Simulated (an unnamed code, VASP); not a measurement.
**One calculation of Pd, two programs**

Contents of INCAR:

```
SYSTEM = Pd
PREC = Accurate ; ENCUT = 520
EDIFF = 1E-6 ; ISMEAR = -1
SIGMA = 0.05 ; LREAL = .FALSE.
LASPH = .TRUE. ; NELM = 150
ALGO = Normal ; ISIF = 2
LWAVE = .FALSE. ; LCHARG = .FALSE.
ISPIN = 2 ; MAGMOM = 0.5
LORBIT = 11 ; LMAXMIX = 4
GGA = CA ; NBANDS = 15
```

The input KPOINTS:

```
Automatic mesh
0
G
  11 11 11
  0 0 0
```

File POSCAR:

```
Pd
1.0
    0.0000000000      1.9202771092      1.9202771092
    1.9202771092      0.0000000000      1.9202771092
    1.9202771092      1.9202771092      0.0000000000
Pd
1
Direct
    0.0000000000      0.0000000000      0.0000000000
```

Input for the unnamed code:

```yaml
crystal:
  lattice:
    - [0.0, 1.9202771092, 1.9202771092]
    - [1.9202771092, 0.0, 1.9202771092]
    - [1.9202771092, 1.9202771092, 0.0]
  atoms:
    - { symbol: Pd, position: [0.0, 0.0, 0.0], spin: 0.5 }
hamiltonian:
  xc: lda
  pseudopotentials:
    kind: paw
    paw:
      Pd: "pseudopotentials/Pd.paw"
basis:
  ecutwfc: 420
  fft_grid_basis: typed
kpoints:
  mp_grid: { grid: [11, 11, 11], shift: [0, 0, 0] }
magnetization:
  spin_polarized: true
scf:
  occupations: { method: fermi_dirac, width: 0.05 }
  lower_state_search: "off"
output:
  stress: true
```

Alike in both runs: task single point; functional LDA; k mesh 11 × 11 × 11; occupations fermi-dirac, width 0.05 eV; collinear spin.

```csv
,VASP,unnamed code
version,VASP 6.6.1,unnamed code
potentials or method,"VASP PAW LDA potentials, release 64 (Pd), cutoff 520 eV","plane waves (420 eV) with PAW, scalar-relativistic"
valence electrons in the cell,10,18
```

|  | VASP | unnamed code | unnamed code less VASP |
| --- | --- | --- | --- |
| pressure (GPa) | 0.6 | 0.3 | -0.29 |
| net moment per atom (μB) | 0.00 | 0.00 | 0.000 |

LDA's correlation is that of Perdew and Zunger in VASP and of Perdew and Wang (1992) in the unnamed code. VASP's potentials hold 10 valence electrons a cell and the unnamed code's 18, so a difference there can come from the potentials and not from the codes. The unnamed code's warnings: negative dielectric reading, seeded moment not kept.

How long it took:

- unnamed code: 1.9 s of wall time on 2 threads of an Arm Neoverse V1, started by `dft run input.yaml --threads 2 --pin off --max-ram 5120MiB --backend cpu --events-out ev --progress --plain --runs-dir out`.

Each run was timed once on a host shared with other jobs, which can slow it. A run may also have computed things that aren't shown. The unnamed code was a development build. These times show the scale of the cost.
